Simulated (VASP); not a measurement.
Wanted: the native input for a VASP 6.6.1 run.

- Task: single point
- Functional: LDA
- Potentials or basis: VASP PAW LDA potentials, release 64 (In_d, P)
- Cutoff: 500 eV
- k mesh: 6 × 6 × 6
- Occupations: gaussian, width 0.05 eV
- Spin: no spin polarisation
- Dipole correction: no
- Further INCAR settings: ALGO = Normal; EDIFF = 1e-06; NBANDS = 16

The structure of InP lies in POSCAR:

```
InP
1.0
    0.0000000000      2.9132044915      2.9132044915
    2.9132044915      0.0000000000      2.9132044915
    2.9132044915      2.9132044915      0.0000000000
In P
1 1
Direct
    0.0000000000      0.0000000000      0.0000000000
    0.2500000000      0.2500000000      0.2500000000
```

These files were run (other wordings do the same):

INCAR

```
SYSTEM = InP
PREC = Accurate ; ENCUT = 500
EDIFF = 1E-6 ; ISMEAR = 0
SIGMA = 0.05 ; LREAL = .False.
LASPH = .True. ; NELM = 120
ALGO = Normal ; ISIF = 2
LWAVE = .False. ; LCHARG = .False.
NBANDS = 16 ; GGA_COMPAT = .False.
```

KPOINTS

```
Automatic mesh
0
Gamma
  6 6 6
  0 0 0
```

Potentials or basis: VASP PAW LDA potentials, release 64 (In_d, P).

Launch:

```bash
$ cat potpaw_LDA.64/In_d/POTCAR potpaw_LDA.64/P/POTCAR > POTCAR
$ mpirun -np 1 vasp_std > vasp.out
```

Results of the run:

| Item | Value |
| --- | --- |
| Pressure | 0.0 GPa |
| Band gap on the k mesh | 0.60 eV |

Caveat: semilocal functionals underestimate gaps, and a narrow one can read as zero; spin-orbit coupling is left out, which moves the levels of the heavy elements.

Run time: 11 s on 1 thread of Intel Xeon 8481C (shared host), peak memory 0.15 GiB.
